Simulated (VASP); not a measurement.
# BP (P1) in VASP: further runs

The runs below take BP through single point, with PBEsol.

Everything below comes from runs of VASP 6.6.1. Logs are shortened: lines on timing, memory, paths and dates and some standing lists are left out, and cuts for length are marked.

**1. The cell of the first run**

The typed cell holds 2 atoms: a = 3.209 Å, b = 3.209 Å, c = 3.209 Å, α = 60.00°, β = 60.00°, γ = 60.00°.

**2. Single point, PBEsol**

The input, INCAR:

```
SYSTEM = BP
ALGO     = Normal         ! electronic algorithm
EDIFF    = 1E-6           ! SCF threshold, eV
ENCUT    = 500            ! plane-wave cutoff, eV
GGA      = PS             ! functional
GGA_COMPAT= .False.      
ISIF     = 2              ! what is computed and relaxed
ISMEAR   = -1             ! smearing method
LASPH    = .True.         ! aspherical terms in the spheres
LCHARG   = .False.        ! write CHGCAR
LREAL    = .False.        ! projectors in reciprocal space
LWAVE    = .False.        ! write WAVECAR
NBANDS   = 11             ! bands
NELM     = 120            ! most SCF steps
PREC     = Accurate       ! precision mode
SIGMA    = 0.1            ! smearing width, eV
```

The input, KPOINTS:

```
k-points
0
Gamma
  4 4 4
  0 0 0
```

The input, POSCAR:

```
BP
1.0
    0.0000000000      2.2690000000      2.2690000000
    2.2690000000      0.0000000000      2.2690000000
    2.2690000000      2.2690000000      0.0000000000
B P
1 1
Direct
    0.0557500000      0.0082800000      0.9994500000
    0.2739700000      0.2327200000      0.2374900000
```

Potentials or basis: VASP PAW PBE potentials, release 64 (B, P).

The run is started by

```bash
> cat potpaw_PBE.64/B/POTCAR potpaw_PBE.64/P/POTCAR > POTCAR
> mpirun -np 1 vasp_std > vasp.out
```

OUTCAR:

```text
SYSTEM = BP
   EDIFF = 1E-6
   ENCUT = 500
   GGA = PS
   ISIF = 2
   ISMEAR = -1
   LASPH = .True.
   LREAL = .False.
   NELM = 120
   PREC = Accurate

 ion  position               nearest neighbor table
   1  0.056  0.008  0.999-   2 1.78   2 2.00   2 2.04   2 2.05
   2  0.274  0.233  0.237-   1 1.78   1 2.00   1 2.04   1 2.05

  LATTYP: Found a face centered cubic cell.
 ALAT       =     4.5380000000

  Lattice vectors:

 A1 = (   0.0000000000,   2.2690000000,   2.2690000000)
 A2 = (   2.2690000000,   0.0000000000,   2.2690000000)
 A3 = (   2.2690000000,   2.2690000000,   0.0000000000)

Analysis of symmetry for initial positions (statically):
=====================================================================
 Subroutine PRICEL returns:
 Original cell was already a primitive cell.

 Routine SETGRP: Setting up the symmetry group for a
 face centered cubic supercell.

 Subroutine GETGRP returns: Found  1 space group operations
 (whereof  1 operations were pure point group operations)
 out of a pool of 48 trial point group operations.

The static configuration has the point symmetry C_1 .

Analysis of symmetry for dynamics (positions and initial velocities):
=====================================================================
 Subroutine PRICEL returns:
 Original cell was already a primitive cell.

 Routine SETGRP: Setting up the symmetry group for a
 face centered cubic supercell.

 Subroutine GETGRP returns: Found  1 space group operations
 (whereof  1 operations were pure point group operations)
 out of a pool of 48 trial point group operations.

The dynamic configuration has the point symmetry C_1 .

 Subroutine INISYM returns: Found  1 space group operations
 (whereof  1 operations are pure point group operations),
 and found     1 'primitive' translations

----------------------------------------------------------------------------------------

                                     Primitive cell

  volume of cell :      23.3633

  direct lattice vectors                    reciprocal lattice vectors
     0.000000000  2.269000000  2.269000000    -0.220361393  0.220361393  0.220361393
     2.269000000  0.000000000  2.269000000     0.220361393 -0.220361393  0.220361393
     2.269000000  2.269000000  0.000000000     0.220361393  0.220361393 -0.220361393

  length of vectors
     3.208850573  3.208850573  3.208850573     0.381677128  0.381677128  0.381677128

  position of ions in fractional coordinates (direct lattice)
     0.055750000  0.008280000  0.999450000
     0.273970000  0.232720000  0.237490000

  ion indices of the primitive-cell ions
   primitive index   ion index
                 1           1
                 2           2

----------------------------------------------------------------------------------------

 KPOINTS: k-points

Automatic generation of k-mesh.
 Grid dimensions read from file:
 generate k-points for:    4    4    4

 Generating k-lattice:

  Cartesian coordinates                     Fractional coordinates (reciprocal lattice)
    -0.055090348  0.055090348  0.055090348     0.250000000  0.000000000  0.000000000
     0.055090348 -0.055090348  0.055090348     0.000000000  0.250000000  0.000000000
     0.055090348  0.055090348 -0.055090348     0.000000000  0.000000000  0.250000000

  Length of vectors
     0.095419282  0.095419282  0.095419282

  Shift w.r.t. Gamma in fractional coordinates (k-lattice)
     0.000000000  0.000000000  0.000000000

 Subroutine IBZKPT returns following result:
 ===========================================

 Found     36 irreducible k-points:

 Following reciprocal coordinates:
            Coordinates               Weight
  0.000000  0.000000  0.000000      1.000000
  0.250000  0.000000  0.000000      2.000000
  0.000000  0.250000  0.000000      2.000000
  0.000000  0.000000  0.250000      2.000000
  0.250000  0.250000  0.250000      2.000000
  0.500000  0.000000  0.000000      1.000000
[... 16 lines left out ...]
  0.250000  0.500000  0.500000      2.000000
  0.500000  0.000000  0.250000      2.000000
 [... further k-points ...]
   k-points           NKPTS =     36   k-points in BZ     NKDIM =     36   number of bands    NBANDS=     11
   number of dos      NEDOS =    301   number of ions     NIONS =      2
   total plane-waves  NPLWV =  13824
   dimension x,y,z NGX =    24 NGY =   24 NGZ =   24
   dimension x,y,z NGXF=    48 NGYF=   48 NGZF=   48
   ions per type =               1   1
   NGX,Y,Z   is equivalent  to a cutoff of  12.43, 12.43, 12.43 a.u.
   NGXF,Y,Z  is equivalent  to a cutoff of  24.87, 24.87, 24.87 a.u.
 SYSTEM =  BP
   PREC   = accura    normal or accurate (medium, high low for compatibility)
   ISTART =      0    job   : 0-new  1-cont  2-samecut
   ICHARG =      2    charge: 1-file 2-atom 10-const
   ISPIN  =      1    spin polarized calculation?
   LNONCOLLINEAR =      F non collinear calculations
   LSORBIT =      F    spin-orbit coupling
   LASPH  =      T    aspherical Exc in radial PAW
   ENCUT  =  500.0 eV  36.75 Ry    6.06 a.u.   5.85  5.85  5.85*2*pi/ulx,y,z
   NELM   =    120;   NELMIN=  2; NELMDL= -5     # of ELM steps
   EDIFF  = 0.1E-05   stopping-criterion for ELM
   LREAL  =      F    real-space projection
   EDIFFG = 0.1E-04   stopping-criterion for IOM
   NSW    =      0    number of steps for IOM
   IBRION =     -1    ionic relax: 0-MD 1-quasi-New 2-CG
   NFREE  =      0    steps in history (QN), initial steepest desc. (CG)
   ISIF   =      2    stress and relaxation
   ISYM   =      2    0-nonsym 1-usesym 2-fastsym
   POTIM  = 0.5000    time-step for ionic-motion
   TEBEG  =    0.0;   TEEND  =   0.0 temperature during run
   PSTRESS=    0.0 pullay stress
   NELECT =       8.0000    total number of electrons
   NUPDOWN=      -1.0000    fix difference up-down
   EMIN   =  10.00;   EMAX   =-10.00  energy-range for DOS
   EFERMI =   0.00;   METHOD = LEGACY
   ISMEAR =    -1;   SIGMA  =   0.10  broadening in eV -4-tet -1-fermi 0-gaus
   EFERMI_NEDOS =   21; number of points for ismear=-14 and -15
   IALGO  =     38    algorithm
   IMIX   =      4    mixing-type and parameters
     AMIX     =   0.40;   BMIX     =  1.00
     AMIX_MAG =   1.60;   BMIX_MAG =  1.00
  volume/ion in A,a.u.               =      11.68        78.83
  Fermi-wavevector in a.u.,A,eV,Ry     =   1.145320  2.164342 17.847562  1.311759
  Thomas-Fermi vector in A             =   2.282009
   LORBIT       =      0    0 simple, 1 ext, 2 COOP (PROOUT), +10 PAW based schemes
   GGA     = PS    functional components
   LHFCALC =     F    Hartree Fock is set to
   AEXX    =    0.0000 exact exchange contribution
   IVDW    =     0    specifies the selected vdW correction
   LEPSILON=     F    determine dielectric tensor
   LRPA    =     F    only Hartree local field effects (RPA)
 non-spin polarized calculation
  energy-cutoff  :      500.00
  volume of cell :       23.36
 maximum number of plane-waves:       609
   NGX = 11   NGY = 11   NGZ = 11

 number of electron       8.0000000 magnetization

 Free energy of the ion-electron system (eV)
  ---------------------------------------------------
  ext. energy  EPLUGINS =         0.00000000
  ---------------------------------------------------
  free energy    TOTEN  =       -13.10607521 eV

  energy without entropy =      -13.09719606  energy(sigma->0) =      -13.10163564

 E-fermi :   8.2203     XC(G=0): -11.0390

 val. band max:        8.0852874119   @ k =   0.0000   0.0000   0.0000
 cond. band min:       8.2550810879   @ k =   0.5000   0.5000   0.0000
 fundamental gap:      0.1697936759
 Fermi energy:         8.2202871362

 k-point     1 :       0.0000    0.0000    0.0000
  band No.  band energies     occupation
      1      -8.1216      2.00000
      2       5.8871      2.00000
      3       8.0853      1.58826
      4       8.4397      0.20062
      5      10.0075      0.00000
      6      10.2037      0.00000
      7      11.8982      0.00000
      8      14.6349      0.00000
      9      18.5373      0.00000
     10      19.4984      0.00000
     11      19.5196      0.00000

 k-point     2 :       0.2500    0.0000    0.0000
  band No.  band energies     occupation
      1      -7.0292      2.00000
      2       2.6818      2.00000
      3       5.3813      2.00000
      4       6.9807      1.99999
      5      10.9969      0.00000
      6      11.1580      0.00000
      7      13.1096      0.00000
      8      16.7336      0.00000
      9      18.3840      0.00000
     10      18.8220      0.00000
     11      20.2054      0.00000

 k-point     3 :       0.0000    0.2500    0.0000
  band No.  band energies     occupation
      1      -7.0276      2.00000
      2       2.6345      2.00000
      3       5.3967      2.00000
      4       7.0398      1.99999
      5      10.9520      0.00000
      6      11.1854      0.00000
      7      13.1649      0.00000
      8      16.7328      0.00000
      9      18.3345      0.00000
     10      18.7890      0.00000
     11      20.1860      0.00000

 k-point     4 :       0.0000    0.0000    0.2500
  band No.  band energies     occupation
      1      -7.0241      2.00000
      2       2.5242      2.00000
      3       5.4740      2.00000
      4       7.1215      1.99997
      5      11.0224      0.00000
      6      11.0979      0.00000
      7      13.2703      0.00000
      8      16.7297      0.00000
      9      18.2561      0.00000
     10      18.6866      0.00000
     11      20.1539      0.00000
[... 239 lines left out ...]
 k-point    22 :      -0.2500    0.2500   -0.2500
  band No.  band energies     occupation
      1      -4.4848      2.00000
      2       0.0662      2.00000
      3       1.9012      2.00000
      4       4.5285      2.00000
      5      10.1497      0.00000
      6      12.8324      0.00000
      7      14.7513      0.00000
      8      16.2871      0.00000
      9      20.9802      0.00000
     10      22.7610      0.00000
     11      24.4725      0.00000

 k-point    23 :       0.2500    0.5000    0.5000
  band No.  band energies     occupation
      1      -4.3008      2.00000
      2      -0.9217      2.00000
      3       2.9371      2.00000
      4       4.3499      2.00000
      5      10.0501      0.00000
      6      13.3041      0.00000
      7      15.8670      0.00000
      8      15.9656      0.00000
      9      20.1414      0.00000
     10      21.9991      0.00000
     11      24.5402      0.00000

 k-point    24 :       0.5000    0.0000    0.2500
  band No.  band energies     occupation
      1      -4.4833      2.00000
      2      -0.1383      2.00000
      3       2.5275      2.00000
      4       4.1567      2.00000
      5       9.2944      0.00004
      6      13.9844      0.00000
      7      15.3047      0.00000
      8      15.9967      0.00000
      9      20.2759      0.00000
     10      22.1939      0.00000
     11      24.3209      0.00000

 [... further k-points ...]
[... 5 lines left out ...]
  --------------------------------------------------------------------------------------
  -------------------------------------------------------------------------------------
  Total        0.4272578      0.4084612      0.3591701      1.4590418      1.1931769      1.2599387
  in kB       29.2999616     28.0109529     24.6307296    100.0563879     81.8242315     86.4025436
  external PRESSURE =      27.3138814 kB  Pullay stress =       0.0000000 kB

 VOLUME and BASIS-vectors are now :
 -----------------------------------------------------------------------------
  energy-cutoff  :      500.00
  volume of cell :       23.36
      direct lattice vectors                 reciprocal lattice vectors
     0.000000000  2.269000000  2.269000000    -0.220361393  0.220361393  0.220361393
     2.269000000  0.000000000  2.269000000     0.220361393 -0.220361393  0.220361393
     2.269000000  2.269000000  0.000000000     0.220361393  0.220361393 -0.220361393

 POSITION                                       TOTAL-FORCE (eV/Angst)
 -----------------------------------------------------------------------------------
      2.28654      2.39425      0.14528        -2.403360     -2.499732     -2.801538
      1.06691      1.16050      1.14968         2.403360      2.499732      2.801538
 -----------------------------------------------------------------------------------
    total drift:                               -0.000011     -0.000005      0.000058

  FREE ENERGIE OF THE ION-ELECTRON SYSTEM (eV)
  ---------------------------------------------------
  free  energy   TOTEN  =       -13.1060752119 eV

  energy  without entropy=      -13.0971960613  energy(sigma->0) =      -13.10163564
```

It took 8.2 s on 1 thread of AMD EPYC 7R43 (Zen 3), shared host; peak memory 0.1 GiB.

What came out:

```yaml
Free_energy: -13.1061 eV
Pressure: 2.7 GPa
Largest_force: 4.458 eV/Å
Band_gap_on_the_k_mesh: zero (band 4 reaches 8.44 eV, above the bottom of band 5 at 8.26 eV)
```

Forces on the atoms (eV/Å):
```
B   -2.403 -2.500 -2.802
P    2.403  2.500  2.802
```

Caveat: the k points lie up to 0.60 Å⁻¹ apart; the PAW data sets were made with another functional, which shifts forces and pressure a little.

**3. Single point, PBEsol**

The input, INCAR:

```
ALGO = Normal ; EDIFF = 1E-6
ENCUT = 500 ; GGA = PS
GGA_COMPAT = False ; ISIF = 2
ISMEAR = -1 ; LASPH = True
LCHARG = True ; LELF = True
LREAL = False ; LVHAR = True
LWAVE = False ; NBANDS = 11
NELM = 120 ; PREC = Accurate
SIGMA = 0.1
```

The input, KPOINTS:

```
k-points
0
Gamma
  4 4 4
```

POSCAR is that of step 2.

Potentials or basis: VASP PAW PBE potentials, release 64 (B, P).

The run is started by

```bash
> cat potpaw_PBE.64/B/POTCAR potpaw_PBE.64/P/POTCAR > POTCAR
> mpirun -np 1 vasp_std > vasp.out
```

OUTCAR:

```text
EDIFF = 1E-6
   ENCUT = 500
   GGA = PS
   ISIF = 2
   ISMEAR = -1
   LASPH = True
   LREAL = False
   NELM = 120
   PREC = Accurate

 ion  position               nearest neighbor table
   1  0.056  0.008  0.999-   2 1.78   2 2.00   2 2.04   2 2.05
   2  0.274  0.233  0.237-   1 1.78   1 2.00   1 2.04   1 2.05

  LATTYP: Found a face centered cubic cell.
 ALAT       =     4.5380000000

  Lattice vectors:

 A1 = (   0.0000000000,   2.2690000000,   2.2690000000)
 A2 = (   2.2690000000,   0.0000000000,   2.2690000000)
 A3 = (   2.2690000000,   2.2690000000,   0.0000000000)

Analysis of symmetry for initial positions (statically):
=====================================================================
 Subroutine PRICEL returns:
 Original cell was already a primitive cell.

 Routine SETGRP: Setting up the symmetry group for a
 face centered cubic supercell.

 Subroutine GETGRP returns: Found  1 space group operations
 (whereof  1 operations were pure point group operations)
 out of a pool of 48 trial point group operations.

The static configuration has the point symmetry C_1 .

Analysis of symmetry for dynamics (positions and initial velocities):
[... 161 lines left out ...]
 cond. band min:       8.2550810879   @ k =   0.5000   0.5000   0.0000
 fundamental gap:      0.1697936759
 Fermi energy:         8.2202871362

 k-point     1 :       0.0000    0.0000    0.0000
  band No.  band energies     occupation
      1      -8.1216      2.00000
      2       5.8871      2.00000
      3       8.0853      1.58826
      4       8.4397      0.20062
      5      10.0075      0.00000
      6      10.2037      0.00000
      7      11.8982      0.00000
      8      14.6349      0.00000
      9      18.5373      0.00000
     10      19.4984      0.00000
     11      19.5196      0.00000
[... 309 lines left out ...]
 k-point    24 :       0.5000    0.0000    0.2500
  band No.  band energies     occupation
      1      -4.4833      2.00000
      2      -0.1383      2.00000
      3       2.5275      2.00000
      4       4.1567      2.00000
      5       9.2944      0.00004
      6      13.9844      0.00000
      7      15.3047      0.00000
      8      15.9967      0.00000
      9      20.2759      0.00000
     10      22.1939      0.00000
     11      24.3209      0.00000

 [... further k-points ...]
[... 5 lines left out ...]
  --------------------------------------------------------------------------------------
  -------------------------------------------------------------------------------------
  Total        0.4272578      0.4084612      0.3591701      1.4590418      1.1931769      1.2599387
  in kB       29.2999616     28.0109529     24.6307296    100.0563879     81.8242315     86.4025436
  external PRESSURE =      27.3138814 kB  Pullay stress =       0.0000000 kB

 VOLUME and BASIS-vectors are now :
 -----------------------------------------------------------------------------
  energy-cutoff  :      500.00
  volume of cell :       23.36
      direct lattice vectors                 reciprocal lattice vectors
     0.000000000  2.269000000  2.269000000    -0.220361393  0.220361393  0.220361393
     2.269000000  0.000000000  2.269000000     0.220361393 -0.220361393  0.220361393
     2.269000000  2.269000000  0.000000000     0.220361393  0.220361393 -0.220361393

 POSITION                                       TOTAL-FORCE (eV/Angst)
 -----------------------------------------------------------------------------------
      2.28654      2.39425      0.14528        -2.403360     -2.499732     -2.801538
      1.06691      1.16050      1.14968         2.403360      2.499732      2.801538
 -----------------------------------------------------------------------------------
    total drift:                               -0.000011     -0.000005      0.000058

  FREE ENERGIE OF THE ION-ELECTRON SYSTEM (eV)
  ---------------------------------------------------
  free  energy   TOTEN  =       -13.1060752119 eV

  energy  without entropy=      -13.0971960613  energy(sigma->0) =      -13.10163564
```

OSZICAR:

```text
N       E                     dE             d eps       ncg     rms          rms(c)
DAV:   1     0.814558214464E+01    0.81456E+01   -0.36358E+03   800   0.608E+02
DAV:   2    -0.133217072532E+02   -0.21467E+02   -0.20657E+02  1063   0.109E+02
DAV:   3    -0.138780121933E+02   -0.55630E+00   -0.55123E+00   993   0.152E+01
DAV:   4    -0.138800780124E+02   -0.20658E-02   -0.20657E-02   899   0.110E+00
DAV:   5    -0.138800883656E+02   -0.10353E-04   -0.10353E-04   990   0.788E-02    0.726E+00
DAV:   6    -0.132192035085E+02    0.66088E+00   -0.14989E+00   888   0.520E+00    0.380E+00
DAV:   7    -0.131164806205E+02    0.10272E+00   -0.22560E-01  1006   0.247E+00    0.134E+00
DAV:   8    -0.131058561862E+02    0.10624E-01   -0.29471E-02   927   0.956E-01    0.220E-01
DAV:   9    -0.131060166541E+02   -0.16047E-03   -0.80994E-04   945   0.198E-01    0.131E-01
DAV:  10    -0.131060710593E+02   -0.54405E-04   -0.13547E-04   882   0.717E-02    0.234E-02
DAV:  11    -0.131060745221E+02   -0.34628E-05   -0.43420E-06   992   0.149E-02    0.236E-02
DAV:  12    -0.131060752119E+02   -0.68977E-06   -0.19736E-06   887   0.698E-03
   1 F= -.13106075E+02 E0= -.13101636E+02  d E =-.887915E-02
```

Run time: 8.2 s. Hardware: 1 thread of AMD EPYC 7R43 (Zen 3), shared host; peak memory 0.1 GiB.

What came out:

- Free energy: -13.1061 eV
- Pressure: 2.7 GPa
- Largest force: 4.458 eV/Å
- Band gap on the k mesh: zero (band 4 reaches 8.44 eV, above the bottom of band 5 at 8.26 eV)

Forces on the atoms (eV/Å):
```
B   -2.403 -2.500 -2.802
P    2.403  2.500  2.802
```

Stress tensor (GPa, compression positive):
```
 2.93 10.01  8.64
10.01  2.80  8.18
 8.64  8.18  2.46
```

Levels at points of the mesh, in eV from the Fermi level:
| k point | band 1 | band 2 | band 3 | band 4 | band 5 | band 6 | band 7 | band 8 |
| --- | --- | --- | --- | --- | --- | --- | --- | --- |
| (0.00, 0.00, 0.00) | -16.34 | -2.33 | -0.13 | 0.22 | 1.79 | 1.98 | 3.68 | 6.41 |
| (0.50, 0.00, 0.00) | -13.14 | -9.63 | -3.44 | -1.81 | 2.51 | 2.74 | 4.75 | 8.87 |
| (0.00, 0.50, 0.00) | -13.12 | -9.68 | -3.44 | -1.76 | 2.48 | 2.75 | 4.82 | 8.89 |
| (0.00, 0.00, 0.50) | -13.08 | -9.79 | -3.40 | -1.69 | 2.52 | 2.71 | 4.96 | 8.95 |
| (0.50, 0.50, 0.50) | -12.78 | -10.54 | -2.53 | -2.29 | 3.07 | 4.07 | 4.47 | 9.32 |
| (0.50, 0.50, 0.00) | -11.59 | -9.36 | -5.19 | -4.70 | 0.03 | 0.94 | 11.22 | 11.41 |
| (0.00, 0.50, 0.50) | -11.58 | -9.42 | -5.01 | -4.78 | 0.07 | 0.83 | 11.29 | 11.43 |
| (0.50, 0.00, 0.50) | -11.58 | -9.40 | -5.07 | -4.75 | 0.06 | 0.85 | 11.27 | 11.42 |

Caveat: the k points lie up to 0.60 Å⁻¹ apart; the PAW data sets were made with another functional, which shifts forces and pressure a little.
